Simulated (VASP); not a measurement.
# Bi2S3 (Pnma) in VASP: electric field gradients with PBE

Aim: the electric field gradients of Bi2S3 with PBE.

All numbers are computed with VASP 6.6.1; they aren't measurements. Logs are shortened: lines on timing, memory, paths and dates and some standing lists are left out, and cuts for length are marked.

### 1 The cell of the first run

It takes space group Pnma (No. 62, orthorhombic). Conventional cell: a = 10.659 Å, b = 3.853 Å, c = 10.510 Å, α = 90.00°, β = 90.00°, γ = 90.00°. Within 3.5 Å of Bi (site symmetry m) lie 7 S at 2.65 to 2.92 Å. Within 3.7 Å of Bi (site symmetry m) lie 8 S at 2.63 to 3.63 Å. S (site symmetry m) has 5 Bi at 2.63 to 2.88 Å and 7 S at 3.51 to 3.60 Å within 3.6 Å. Within 3.6 Å of S (site symmetry m) lie 5 Bi at 2.65 to 3.05 Å and 6 S at 3.22 to 3.53 Å. S (site symmetry m) has 5 Bi at 2.68 to 3.63 Å and 7 S at 3.22 to 3.60 Å within 3.7 Å.

### 2 Electric field gradients, PBE

INCAR

```
SYSTEM = Bi2S3
ALGO     = Normal         ! electronic algorithm
EDIFF    = 1E-8           ! SCF threshold, eV
ENCUT    = 520            ! plane-wave cutoff, eV
GGA      = PE             ! functional
ISIF     = 2              ! what is computed and relaxed
ISMEAR   = -1             ! smearing method
KPAR     = 4            
LASPH    = .True.         ! aspherical terms in the spheres
LCHARG   = .False.        ! write CHGCAR
LEFG     = .True.       
LREAL    = Auto         
LWAVE    = .False.        ! write WAVECAR
NBANDS   = 112            ! bands
NELM     = 60             ! most SCF steps
PREC     = Accurate       ! precision mode
SIGMA    = 0.02           ! smearing width, eV
```

KPOINTS

```
k-points
0
Gamma
  3 7 3
  0 0 0
```

POSCAR

```
Bi2S3
1.0
   10.6590000000      0.0000000000      0.0000000000
    0.0000000000      3.8525000000      0.0000000000
    0.0000000000      0.0000000000     10.5100000000
Bi S
8 12
Direct
    0.9954000000      0.2500000000      0.6746000000
    0.5046000000      0.7500000000      0.1746000000
    0.4954000000      0.2500000000      0.8254000000
    0.0046000000      0.7500000000      0.3254000000
    0.3263000000      0.2500000000      0.4674000000
    0.1737000000      0.7500000000      0.9674000000
    0.8263000000      0.2500000000      0.0326000000
    0.6737000000      0.7500000000      0.5326000000
    0.0534000000      0.2500000000      0.1301000000
    0.4466000000      0.7500000000      0.6301000000
    0.5534000000      0.2500000000      0.3699000000
    0.9466000000      0.7500000000      0.8699000000
    0.3752000000      0.2500000000      0.0613000000
    0.1248000000      0.7500000000      0.5613000000
    0.8752000000      0.2500000000      0.4387000000
    0.6248000000      0.7500000000      0.9387000000
    0.2225000000      0.2500000000      0.7966000000
    0.2775000000      0.7500000000      0.2966000000
    0.7225000000      0.2500000000      0.7034000000
    0.7775000000      0.7500000000      0.2034000000
```

Potentials or basis: VASP PAW PBE potentials, release 64 (Bi_d, S).

Launch:

```bash
$ cat potpaw_PBE.64/Bi_d/POTCAR potpaw_PBE.64/S/POTCAR > POTCAR
$ mpirun -np 4 vasp_std > vasp.out
```

OUTCAR:

```text
SYSTEM = Bi2S3
   EDIFF = 1E-8
   ENCUT = 520
   GGA = PE
   ISIF = 2
   ISMEAR = -1
   LASPH = .True.
   LREAL = Auto
   NELM = 60
   PREC = Accurate

 ion  position               nearest neighbor table
   1  0.995  0.250  0.675-  14 2.65  14 2.65  17 2.74  15 2.79  12 2.86  12 2.86  19 2.92
   2  0.505  0.750  0.175-  13 2.65  13 2.65  18 2.74  16 2.79  11 2.86  11 2.86  20 2.92
   3  0.495  0.250  0.825-  16 2.65  16 2.65  19 2.74  13 2.79  10 2.86  10 2.86  17 2.92
   4  0.005  0.750  0.325-  15 2.65  15 2.65  20 2.74  14 2.79   9 2.86   9 2.86  18 2.92
   5  0.326  0.250  0.467-  11 2.63  18 2.68  18 2.68  10 2.88  10 2.88  14 3.05  14 3.05
   6  0.174  0.750  0.967-  12 2.63  17 2.68  17 2.68   9 2.88   9 2.88  13 3.05  13 3.05
   7  0.826  0.250  0.033-   9 2.63  20 2.68  20 2.68  12 2.88  12 2.88  16 3.05  16 3.05
   8  0.674  0.750  0.533-  10 2.63  19 2.68  19 2.68  11 2.88  11 2.88  15 3.05  15 3.05
   9  0.053  0.250  0.130-   7 2.63   4 2.86   4 2.86   6 2.88   6 2.88
  10  0.447  0.750  0.630-   8 2.63   3 2.86   3 2.86   5 2.88   5 2.88
  11  0.553  0.250  0.370-   5 2.63   2 2.86   2 2.86   8 2.88   8 2.88
  12  0.947  0.750  0.870-   6 2.63   1 2.86   1 2.86   7 2.88   7 2.88
  13  0.375  0.250  0.061-   2 2.65   2 2.65   3 2.79   6 3.05   6 3.05
  14  0.125  0.750  0.561-   1 2.65   1 2.65   4 2.79   5 3.05   5 3.05
  15  0.875  0.250  0.439-   4 2.65   4 2.65   1 2.79   8 3.05   8 3.05
  16  0.625  0.750  0.939-   3 2.65   3 2.65   2 2.79   7 3.05   7 3.05
  17  0.222  0.250  0.797-   6 2.68   6 2.68   1 2.74   3 2.92
  18  0.278  0.750  0.297-   5 2.68   5 2.68   2 2.74   4 2.92
  19  0.722  0.250  0.703-   8 2.68   8 2.68   3 2.74   1 2.92
  20  0.778  0.750  0.203-   7 2.68   7 2.68   4 2.74   2 2.92

  LATTYP: Found a simple orthorhombic cell.
 ALAT       =     3.8525000000
 B/A-ratio  =     2.7280986372
 C/A-ratio  =     2.7667748215

  Lattice vectors:

 A1 = (   0.0000000000,   3.8525000000,   0.0000000000)
 A2 = (   0.0000000000,   0.0000000000,  10.5100000000)
 A3 = (  10.6590000000,   0.0000000000,   0.0000000000)

Analysis of symmetry for initial positions (statically):
=====================================================================
 Subroutine PRICEL returns:
 Original cell was already a primitive cell.

 Routine SETGRP: Setting up the symmetry group for a
 simple orthorhombic supercell.

 Subroutine GETGRP returns: Found  8 space group operations
 (whereof  2 operations were pure point group operations)
 out of a pool of  8 trial point group operations.

The static configuration has the point symmetry S_2 .
 The point group associated with its full space group is D_2h.

[... 1978 lines left out ...]
  Total       31.3537173     32.6230837     31.6033710      0.0000000      0.0000000      0.0000000
  in kB      116.3959301    121.1082608    117.3227316      0.0000000      0.0000000      0.0000000
  external PRESSURE =     118.2756408 kB  Pullay stress =       0.0000000 kB

 VOLUME and BASIS-vectors are now :
 -----------------------------------------------------------------------------
  energy-cutoff  :      520.00
  volume of cell :      431.58
      direct lattice vectors                 reciprocal lattice vectors
    10.659000000  0.000000000  0.000000000     0.093817431  0.000000000  0.000000000
     0.000000000  3.852500000  0.000000000     0.000000000  0.259571707  0.000000000
     0.000000000  0.000000000 10.510000000     0.000000000  0.000000000  0.095147479

 POSITION                                       TOTAL-FORCE (eV/Angst)
 -----------------------------------------------------------------------------------
     10.60997      0.96313      7.09005        -0.268303     -0.000000      0.161938
      5.37853      2.88938      1.83505         0.268303     -0.000000      0.161938
      5.28047      0.96313      8.67495        -0.268303     -0.000000     -0.161938
      0.04903      2.88938      3.41995         0.268303      0.000000     -0.161938
      3.47803      0.96313      4.91237        -0.104559     -0.000000      0.281145
      1.85147      2.88938     10.16737         0.104559      0.000000      0.281145
[... 12 lines left out ...]
      7.70113      0.96313      7.39273         0.112415      0.000000      0.158076
      8.28737      2.88938      2.13773        -0.112415     -0.000000      0.158076
 -----------------------------------------------------------------------------------
    total drift:                               -0.000000      0.000000      0.000000

  FREE ENERGIE OF THE ION-ELECTRON SYSTEM (eV)
  ---------------------------------------------------
  free  energy   TOTEN  =       -85.1289317841 eV

  energy  without entropy=      -85.1289317841  energy(sigma->0) =      -85.12893178

 Electric field gradients (V/A^2)
---------------------------------------------------------------------
 ion       V_xx      V_yy      V_zz      V_xy      V_xz      V_yz
---------------------------------------------------------------------
   1      16.522   -12.514    -4.009     0.000    -0.922     0.000
   2      16.522   -12.514    -4.009     0.000     0.922     0.000
   3      16.522   -12.514    -4.009     0.000     0.922     0.000
   4      16.522   -12.514    -4.009     0.000    -0.922     0.000
   5       3.358    53.440   -56.799     0.000    83.600     0.000
   6       3.358    53.440   -56.799     0.000   -83.600    -0.000
[... 12 lines left out ...]
  19      -7.966    14.073    -6.108     0.000     1.746    -0.000
  20      -7.966    14.073    -6.108     0.000    -1.746    -0.000
---------------------------------------------------------------------

 Electric field gradients after diagonalization (V/A^2)
 (convention: |V_zz| > |V_xx| > |V_yy|)
----------------------------------------------------------------------
 ion       V_xx      V_yy      V_zz     asymmetry (V_yy - V_xx)/ V_zz
----------------------------------------------------------------------
   1     -12.514    -4.050    16.564       0.511
   2     -12.514    -4.050    16.564       0.511
   3     -12.514    -4.050    16.564       0.511
   4     -12.514    -4.050    16.564       0.511
   5      62.126    53.440  -115.566       0.075
   6      62.126    53.440  -115.566       0.075
[... 12 lines left out ...]
  19      -9.014    -5.059    14.073       0.281
  20      -9.014    -5.059    14.073       0.281
----------------------------------------------------------------------

           NMR quadrupolar parameters

 Cq : quadrupolar parameter    Cq=e*Q*V_zz/h
 eta: asymmetry parameters     (V_yy - V_xx)/ V_zz
 Q  : nuclear electric quadrupole moment in mb (millibarn)
----------------------------------------------------------------------
 ion       Cq(MHz)       eta       Q (mb)
----------------------------------------------------------------------
   1       0.040       0.511       1.000
   2       0.040       0.511       1.000
   3       0.040       0.511       1.000
   4       0.040       0.511       1.000
   5      -0.279       0.075       1.000
   6      -0.279       0.075       1.000
[... 12 lines left out ...]
  19       0.034       0.281       1.000
  20       0.034       0.281       1.000
----------------------------------------------------------------------
```

OSZICAR:

```text
N       E                     dE             d eps       ncg     rms          rms(c)
DAV:   1     0.249327500643E+04    0.24933E+04   -0.88461E+04  3592   0.194E+03
DAV:   2     0.381509940344E+03   -0.21118E+04   -0.20644E+04  3600   0.544E+02
DAV:   3    -0.471000978169E+02   -0.42861E+03   -0.40408E+03  4184   0.235E+02
[... 16 lines left out ...]
DAV:  20    -0.851289316723E+02   -0.88763E-07   -0.89199E-09  2192   0.398E-04    0.434E-04
DAV:  21    -0.851289317272E+02   -0.54930E-07   -0.43846E-09  2176   0.316E-04    0.143E-04
DAV:  22    -0.851289317521E+02   -0.24902E-07   -0.24828E-09  2176   0.224E-04    0.689E-05
DAV:  23    -0.851289317807E+02   -0.28584E-07   -0.13348E-09  2176   0.155E-04    0.586E-05
DAV:  24    -0.851289317841E+02   -0.34161E-08   -0.49223E-10  2176   0.120E-04
   1 F= -.85128932E+02 E0= -.85128932E+02  d E =-.387730E-11
```

It took 7.7 min on 4 MPI ranks of AMD EPYC 7R13 (Zen 3), shared host; peak memory 0.7 GiB.

What came out:

```yaml
Free_energy: -85.1289 eV
Pressure: 11.8 GPa
Largest_force: 0.322 eV/Å
Band_gap_on_the_k_mesh: 0.96 eV
Largest_electric_field_gradient_by_atom: Bi +16.6, -115.6 (each value once); S -24.2, -55.8, +14.1 (each value once) V/Å²
```

Forces on the atoms (eV/Å):
```
Bi  -0.268  0.000  0.162
Bi   0.268  0.000  0.162
Bi  -0.268  0.000 -0.162
Bi   0.268  0.000 -0.162
Bi  -0.105  0.000  0.281
Bi   0.105  0.000  0.281
Bi  -0.105  0.000 -0.281
Bi   0.105  0.000 -0.281
S    0.082  0.000  0.017
S   -0.082  0.000  0.017
S    0.082  0.000 -0.017
S   -0.082  0.000 -0.017
S   -0.262  0.000 -0.188
S    0.262  0.000 -0.188
S   -0.262  0.000  0.188
S    0.262  0.000  0.188
S    0.112  0.000 -0.158
S   -0.112  0.000 -0.158
S    0.112  0.000  0.158
S   -0.112  0.000  0.158
```

Stress tensor (GPa, compression positive):
```
11.64  0.00  0.00
 0.00 12.11  0.00
 0.00  0.00 11.73
```

Electric field gradients, principal values (V/Å²):
```csv
atom,least,middle,greatest (by size)
1 Bi,-4.050,-12.514,16.564
2 Bi,-4.050,-12.514,16.564
3 Bi,-4.050,-12.514,16.564
4 Bi,-4.050,-12.514,16.564
5 Bi,53.440,62.126,-115.566
6 Bi,53.440,62.126,-115.566
7 Bi,53.440,62.126,-115.566
8 Bi,53.440,62.126,-115.566
9 S,4.429,19.745,-24.174
10 S,4.429,19.745,-24.174
11 S,4.429,19.745,-24.174
12 S,4.429,19.745,-24.174
13 S,27.847,27.980,-55.827
14 S,27.847,27.980,-55.827
15 S,27.847,27.980,-55.827
16 S,27.847,27.980,-55.827
17 S,-5.059,-9.014,14.073
18 S,-5.059,-9.014,14.073
19 S,-5.059,-9.014,14.073
20 S,-5.059,-9.014,14.073
```

Caveat: the cell stands under pressure; without QUAD_EFG the Cq values of the log hold for a quadrupole moment of 1 mb, not for the nuclei; spin-orbit coupling is left out, which moves the levels of the heavy elements.
